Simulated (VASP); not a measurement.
# Ga8P8H in VASP: single point with PBE+D3(BJ)

Aim: the single point of Ga8P8H with PBE+D3(BJ).

Everything below comes from runs of VASP 6.6.1. Logs are shortened: lines on timing, memory, paths and dates and some standing lists are left out, and cuts for length are marked.

### Step 1. The cell of the first run

The cell holds a slab with vacuum, 17 atoms: a = 5.452 Å, b = 5.452 Å, c = 20.540 Å, α = 90.00°, β = 90.00°, γ = 90.00°.

### Step 2. Single point, PBE+D3(BJ)

File INCAR:

```
SYSTEM = Ga8P8H
PREC = Accurate
ENCUT = 520
EDIFF = 1E-7
ISMEAR = -1
SIGMA = 0.1
LREAL = Auto
LASPH = .True.
NELM = 60
ALGO = Normal
ISIF = 2
LWAVE = .False.
LCHARG = .False.
GGA = PE
IVDW = 12
NBANDS = 86
```

File KPOINTS:

```
Automatic mesh
0
Gamma
  4 4 1
  0 0 0
```

File POSCAR:

```
Ga8P8H
1.0
    5.4516250000      0.0000000000      0.0000000000
    0.0000000000      5.4516250000      0.0000000000
    0.0000000000      0.0000000000     20.5403440000
Ga P H
8 8 1
Direct
    0.0000000000      0.0000000000      0.0486847000
    0.0010497721      0.4989293078      0.1832754692
    0.5010335296     -0.0010699231      0.1832751439
    0.5000000000      0.5000000000      0.0486847000
    0.0010526341     -0.0016783864      0.3135053742
    0.0011668079      0.4979523410      0.4498541103
    0.5011684424     -0.0021117128      0.4498573317
    0.5010837162      0.4983100370      0.3186733090
    0.2540841444      0.2518776966      0.2485294966
    0.2500000000      0.7500000000      0.1150373000
    0.7500000000      0.2500000000      0.1150373000
    0.7475832631      0.7453823357      0.2485215536
    0.2883079515      0.2850568889      0.5160026072
    0.2443827093      0.7547711487      0.3811493971
    0.7576010966      0.2415402939      0.3811533295
    0.7139788698      0.7107124129      0.5160169833
    0.5011752311      0.4977640215      0.5273377407
```

Potentials or basis: VASP PAW PBE potentials, release 64 (Ga_d, P, H).

Run with:

```
$ cat potpaw_PBE.64/Ga_d/POTCAR potpaw_PBE.64/P/POTCAR potpaw_PBE.64/H/POTCAR > POTCAR
$ mpirun -np 1 vasp_std > vasp.out
```

OUTCAR:

```text
SYSTEM = Ga8P8H
   PREC = Accurate
   ENCUT = 520
   EDIFF = 1E-7
   ISMEAR = -1
   LREAL = Auto
   LASPH = .True.
   NELM = 60
   ISIF = 2
   GGA = PE
   IVDW = 12
 IVDW          = 12

 ion  position               nearest neighbor table
   1  0.000  0.000  0.049-  10 2.36  11 2.36
   2  0.001  0.499  0.183-  12 2.35   9 2.35  11 2.38  10 2.38
   3  0.501  0.999  0.183-   9 2.35  12 2.35  10 2.38  11 2.38
   4  0.500  0.500  0.049-  10 2.36  11 2.36
   5  0.001  0.998  0.314-  15 2.33  14 2.34  12 2.36   9 2.37
   6  0.001  0.498  0.450-  16 2.38  13 2.38  15 2.39  14 2.39
   7  0.501  0.998  0.450-  13 2.38  16 2.38  14 2.39  15 2.39
   8  0.501  0.498  0.319-  14 2.36  15 2.36   9 2.39  12 2.39
   9  0.254  0.252  0.249-   3 2.35   2 2.35   5 2.37   8 2.39
  10  0.250  0.750  0.115-   1 2.36   4 2.36   3 2.38   2 2.38
  11  0.750  0.250  0.115-   1 2.36   4 2.36   2 2.38   3 2.38
  12  0.748  0.745  0.249-   2 2.35   3 2.35   5 2.36   8 2.39
  13  0.288  0.285  0.516-  17 1.66   7 2.38   6 2.38
  14  0.244  0.755  0.381-   5 2.34   8 2.36   7 2.39   6 2.39
  15  0.758  0.242  0.381-   5 2.33   8 2.36   6 2.39   7 2.39
  16  0.714  0.711  0.516-  17 1.66   6 2.38   7 2.38
  17  0.501  0.498  0.527-  13 1.66  16 1.66

  LATTYP: Found a simple tetragonal cell.
 ALAT       =     5.4516250000
 C/A-ratio  =     3.7677470479

  Lattice vectors:

 A1 = (   5.4516250000,   0.0000000000,   0.0000000000)
 A2 = (   0.0000000000,   5.4516250000,   0.0000000000)
 A3 = (   0.0000000000,   0.0000000000,  20.5403440000)

Analysis of symmetry for initial positions (statically):
=====================================================================
 Subroutine PRICEL returns:
 Original cell was already a primitive cell.

 Routine SETGRP: Setting up the symmetry group for a
 simple tetragonal supercell.

 Subroutine GETGRP returns: Found  1 space group operations
 (whereof  1 operations were pure point group operations)
 out of a pool of 16 trial point group operations.

The static configuration has the point symmetry C_1 .

Analysis of symmetry for dynamics (positions and initial velocities):
=====================================================================
 Subroutine PRICEL returns:
 Original cell was already a primitive cell.

 Routine SETGRP: Setting up the symmetry group for a
 simple tetragonal supercell.

 Subroutine GETGRP returns: Found  1 space group operations
 (whereof  1 operations were pure point group operations)
[... 121 lines left out ...]
   IBRION =     -1    ionic relax: 0-MD 1-quasi-New 2-CG
   NFREE  =      0    steps in history (QN), initial steepest desc. (CG)
   ISIF   =      2    stress and relaxation
   ISYM   =      2    0-nonsym 1-usesym 2-fastsym
   POTIM  = 0.5000    time-step for ionic-motion
   TEBEG  =    0.0;   TEEND  =   0.0 temperature during run
   PSTRESS=    0.0 pullay stress
   NELECT =     145.0000    total number of electrons
   NUPDOWN=      -1.0000    fix difference up-down
   EMIN   =  10.00;   EMAX   =-10.00  energy-range for DOS
   EFERMI =   0.00;   METHOD = LEGACY
   ISMEAR =    -1;   SIGMA  =   0.10  broadening in eV -4-tet -1-fermi 0-gaus
   EFERMI_NEDOS =   21; number of points for ismear=-14 and -15
   IALGO  =     38    algorithm
   IMIX   =      4    mixing-type and parameters
     AMIX     =   0.40;   BMIX     =  1.00
     AMIX_MAG =   1.60;   BMIX_MAG =  1.00
  volume/ion in A,a.u.               =      35.91       242.33
  Fermi-wavevector in a.u.,A,eV,Ry     =   1.013859  1.915916 13.985569  1.027910
  Thomas-Fermi vector in A             =   2.147053
   LORBIT       =      0    0 simple, 1 ext, 2 COOP (PROOUT), +10 PAW based schemes
   GGA     = PE    functional components
   LHFCALC =     F    Hartree Fock is set to
   AEXX    =    0.0000 exact exchange contribution
   IVDW    =    12    specifies the selected vdW correction
   LEPSILON=     F    determine dielectric tensor
   LRPA    =     F    only Hartree local field effects (RPA)
 non-spin polarized calculation
  energy-cutoff  :      520.00
  volume of cell :      610.46
 maximum number of plane-waves:     16476
 NGX is ok and might be reduce to    42

 number of electron     144.9999958 magnetization

 Free energy of the ion-electron system (eV)
  ---------------------------------------------------
  ext. energy  EPLUGINS =         0.00000000
  ---------------------------------------------------
  free energy    TOTEN  =       -70.28779526 eV

  energy without entropy =      -70.04505886  energy(sigma->0) =      -70.16642706

 E-fermi :   0.2114     XC(G=0):  -6.1194

 val. band max:        0.1349211726   @ k =   0.2500   0.2500   0.0000
 cond. band min:       0.2226912845   @ k =   0.0000   0.5000   0.0000
 fundamental gap:      0.0877701119
 Fermi energy:         0.2114308268

 k-point     1 :       0.0000    0.0000    0.0000
  band No.  band energies     occupation
      1     -14.8399      2.00000
      2     -14.8314      2.00000
      3     -14.8250      2.00000
      4     -14.7541      2.00000
      5     -14.7439      2.00000
      6     -14.7104      2.00000
[... 859 lines left out ...]
     83       4.0978      0.00000
     84       4.1642      0.00000
 [bands above 84 left out]

------------------------ aborting loop because EDIFF is reached ----------------------------------------

 Edisp (eV)   -4.17387

 E8    (eV) :    -1.8073

  FORCE on cell =-STRESS in cart. coord.  units (eV):
  Direction    XX          YY          ZZ          XY          YZ          ZX
  --------------------------------------------------------------------------------------
  -------------------------------------------------------------------------------------
  Total      -2.11827    -2.12391     1.37132    -2.46027     0.08585    -0.03348
  in kB      -5.55945    -5.57425     3.59907    -6.45703     0.22531    -0.08786
  external pressure =       -2.51 kB  Pullay stress =        0.00 kB

 VOLUME and BASIS-vectors are now :
 -----------------------------------------------------------------------------
  energy-cutoff  :      520.00
  volume of cell :      610.46
      direct lattice vectors                 reciprocal lattice vectors
     5.451625000  0.000000000  0.000000000     0.183431546  0.000000000  0.000000000
     0.000000000  5.451625000  0.000000000     0.000000000  0.183431546  0.000000000
     0.000000000  0.000000000 20.540344000     0.000000000  0.000000000  0.048684676

 POSITION                                       TOTAL-FORCE (eV/Angst)
 -----------------------------------------------------------------------------------
      0.00000      0.00000      1.00000        -0.001198      0.001672     -0.543734
      0.00572      2.71998      3.76454        -0.000949      0.000585      0.005304
      2.73145      5.44579      3.76453        -0.001119      0.000609      0.005235
      2.72581      2.72581      1.00000        -0.001080      0.001575     -0.622304
      0.00574      5.44248      6.43951         0.000953      0.000865      0.009883
      0.00636      2.71465      9.24016         0.000789      0.000993      0.008649
[... 9 lines left out ...]
      3.89235      3.87454     10.59917        -0.006798     -0.006338     -0.000038
      2.73222      2.71362     10.83170        -0.000948      0.001523     -0.015697
 -----------------------------------------------------------------------------------
    total drift:                                0.008163     -0.009301      0.001078

  FREE ENERGIE OF THE ION-ELECTRON SYSTEM (eV)
  ---------------------------------------------------
  free  energy   TOTEN  =       -74.4616652244 eV

  energy  without entropy=      -74.2189288178  energy(sigma->0) =      -74.34029702
```

OSZICAR:

```text
N       E                     dE             d eps       ncg     rms          rms(c)
DAV:   1     0.144733378010E+04    0.14473E+04   -0.62335E+04  1758   0.197E+03
DAV:   2     0.205701636130E+03   -0.12416E+04   -0.12021E+04  1880   0.539E+02
DAV:   3    -0.473530195132E+02   -0.25305E+03   -0.24155E+03  2152   0.190E+02
[... 17 lines left out ...]
DAV:  21    -0.702877903430E+02   -0.14813E-04   -0.21913E-06  1712   0.649E-03    0.962E-04
DAV:  22    -0.702877940210E+02   -0.36780E-05   -0.47217E-07  1482   0.434E-03    0.108E-03
DAV:  23    -0.702877950124E+02   -0.99142E-06   -0.13170E-07  1432   0.220E-03    0.567E-04
DAV:  24    -0.702877951712E+02   -0.15885E-06   -0.23704E-08  1138   0.107E-03    0.180E-04
DAV:  25    -0.702877952644E+02   -0.93183E-07   -0.12154E-08  1104   0.123E-03
   1 F= -.74461665E+02 E0= -.74340297E+02  d E =-.242736E+00
```

Run time: 20 min. Hardware: 1 thread of Intel Xeon 8481C, shared host; peak memory 0.78 GiB.

Results:

* Free energy: -74.4617 eV
* Largest force: 0.622 eV/Å
* Band gap on the k mesh: zero (an odd number of electrons rules out a gap without spin polarisation)
* Dispersion energy per atom: -0.246 eV

Forces in eV/Å, atoms in the order of the input:
```
Ga  -0.001  0.002 -0.544
Ga  -0.001  0.001  0.005
Ga  -0.001  0.001  0.005
Ga  -0.001  0.002 -0.622
Ga   0.001  0.001  0.010
Ga   0.001  0.001  0.009
Ga   0.000  0.001  0.009
Ga   0.000  0.001  0.010
P   -0.003  0.001 -0.009
P   -0.021  0.017  0.586
P    0.029 -0.033  0.585
P    0.001  0.004 -0.008
P    0.007  0.007 -0.001
P   -0.005  0.004 -0.010
P    0.003 -0.003 -0.009
P   -0.007 -0.006  0.000
H   -0.001  0.002 -0.016
```

Caveat: there is no dipole correction, which matters where the two faces differ; an odd number of electrons without spin polarisation forces a metal; a magnetic or distorted state may lie lower.

The gap in the log of VASP goes by the Fermi energy; the results here count the filled bands.